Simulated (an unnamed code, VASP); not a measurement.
# One calculation of PtSe2, two programs

Contents of INCAR:

```
  PREC = Accurate
  ENCUT = 520
  EDIFF = 1E-6
  ISMEAR = 0
  SIGMA = 0.1
  LREAL = False
  LASPH = True
  NELM = 100
  ALGO = Normal
  ISIF = 2
  LWAVE = False
  LCHARG = False
  GGA = PE
  NBANDS = 31
```

The input KPOINTS:

```
regular mesh
0
Gamma
  4 4 4
```

The input POSCAR:

```
PtSe2
1.0
    5.4250687700      0.0000000000      0.0000000000
    0.0000000000      7.4789105600      0.0000000000
    0.0000000000      0.0000000000      3.7899142500
Pt Se
2 4
Direct
    0.0000000000      0.0000000000      0.4200158700
    0.5000000000      0.5000000000      0.4200158700
    0.3130510100      0.7044885000      0.6579793000
    0.6869489900      0.2955115000      0.6579793000
    0.1869489900      0.2044885000      0.6579793000
    0.8130510100      0.7955115000      0.6579793000
```

Input for the unnamed code:

```yaml
crystal:
  lattice:
    - [5.42506877, 0.0, 0.0]
    - [0.0, 7.47891056, 0.0]
    - [0.0, 0.0, 3.78991425]
  atoms:
    - { symbol: Pt, position: [0.0, 0.0, 0.42001587] }
    - { symbol: Pt, position: [0.5, 0.5, 0.42001587] }
    - { symbol: Se, position: [0.31305101, 0.7044885, 0.6579793] }
    - { symbol: Se, position: [0.68694899, 0.2955115, 0.6579793] }
    - { symbol: Se, position: [0.18694899, 0.2044885, 0.6579793] }
    - { symbol: Se, position: [0.81305101, 0.7955115, 0.6579793] }
basis:
  ecutwfc: 420
kpoints:
  mp_grid: { grid: [4, 4, 4] }
hamiltonian:
  xc: pbe
scf:
  occupations: { method: gaussian, width: 0.1 }
  lower_state_search: "off"
output:
  forces: true
  stress: true
  eigenvalues: true
```

Alike in both runs: task single point; functional PBE; k mesh 4 × 4 × 4; occupations gaussian, width 0.1 eV; no spin polarisation.

|  | VASP | unnamed code |
| --- | --- | --- |
| version | VASP 6.6.1 | unnamed code |
| potentials or method | VASP PAW PBE potentials, release 64 (Pt, Se) | scalar-relativistic, plane waves, PAW |
| plane-wave cutoff (eV) | 520 | 420 |
| valence electrons in the cell | 44 | 100 |

```csv
,VASP,unnamed code,unnamed code less VASP
gap on the k mesh at the Fermi level (eV),none,none,-
pressure (GPa),24.0,23.9,-0.12
"traceless stress, the component that is largest in VASP (GPa)",15.64,15.56,-0.084
rms of the force components (eV/Å),4.593,4.565,-0.0280
```

Atom by atom the forces differ by 0.028 eV/Å (rms over components). A gap of «none» marks a metal or a gap that the smearing closes. VASP's potentials hold 44 valence electrons a cell and the unnamed code's 100, so a difference there can come from the potentials and not from the codes.

The k mesh is coarse, so the values compare programs but aren't converged. Spin-orbit coupling is off throughout.

Cost of the runs:

- unnamed code: 21 s of wall time on 1 thread of an Arm Neoverse V1, started by `dft run input.yaml --threads 1 --pin off --max-ram 2560MiB --backend cpu --events-out ev --progress --plain --runs-dir out`.

Each run was timed once on a host shared with other jobs, which can slow it. A run may also have computed things that aren't shown. The unnamed code was a development build. These times show the scale of the cost.
